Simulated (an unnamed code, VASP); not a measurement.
BiRu in VASP and in the unnamed code

```
Bi Ru
1.0
     5.41806    0.00000    0.00000
     0.00000    5.41806    0.00000
     0.00000    0.00000    5.41806
Bi Ru
4 4
Direct
  0.16909 0.16909 0.16909
  0.33091 0.83091 0.66909
  0.66909 0.33091 0.83091
  0.83091 0.66909 0.33091
  0.84172 0.84172 0.84172
  0.65828 0.15828 0.34172
  0.34172 0.65828 0.15828
  0.15828 0.34172 0.65828
```

Alike in both runs: functional PBE; k mesh 8 × 8 × 8; occupations gaussian, width 0.1 eV; no spin polarisation.

The unnamed code relaxed the structure, and its values are those at the end. VASP's run is a single point on that final structure, the one shown.

```csv
,VASP,unnamed code
version,VASP 6.6.1,unnamed code
potentials or method,"VASP PAW PBE potentials, release 64 (Bi_d, Ru_pv)","scalar-relativistic, plane waves, PAW"
plane-wave cutoff (eV),520,420
valence electrons in the cell,116,124
```

|  | VASP | unnamed code | unnamed code less VASP |
| --- | --- | --- | --- |
| gap on the k mesh at the Fermi level (eV) | none | none | - |
| pressure (GPa) | 0.0 | 0.0 | -0.05 |
| rms of the force components (eV/Å) | 0.003 | 0.001 | -0.0023 |

A gap of «none» marks a metal or a gap that the smearing closes. VASP's potentials hold 116 valence electrons a cell and the unnamed code's 124, so a difference there can come from the potentials and not from the codes.

Neither program's run includes spin-orbit coupling.

How long it took:

|  | VASP | unnamed code |
| --- | --- | --- |
| wall time | not given | 236 s |
| run on | 1 core | 1 thread |
| processor | Intel Xeon 6975P-C (Granite Rapids) | Intel Xeon 6975P-C (Granite Rapids) |
| launch command | `mpirun -np 1 vasp_std > vasp.out` | `dft run input.yaml --threads 1 --pin off --max-ram 2560MiB --backend cpu --events-out ev --progress --plain --runs-dir out` |

Each run was timed once on a host shared with other jobs, which can slow it. The unnamed code's time covers its whole relaxation, of 5 steps. The unnamed code was a development build.
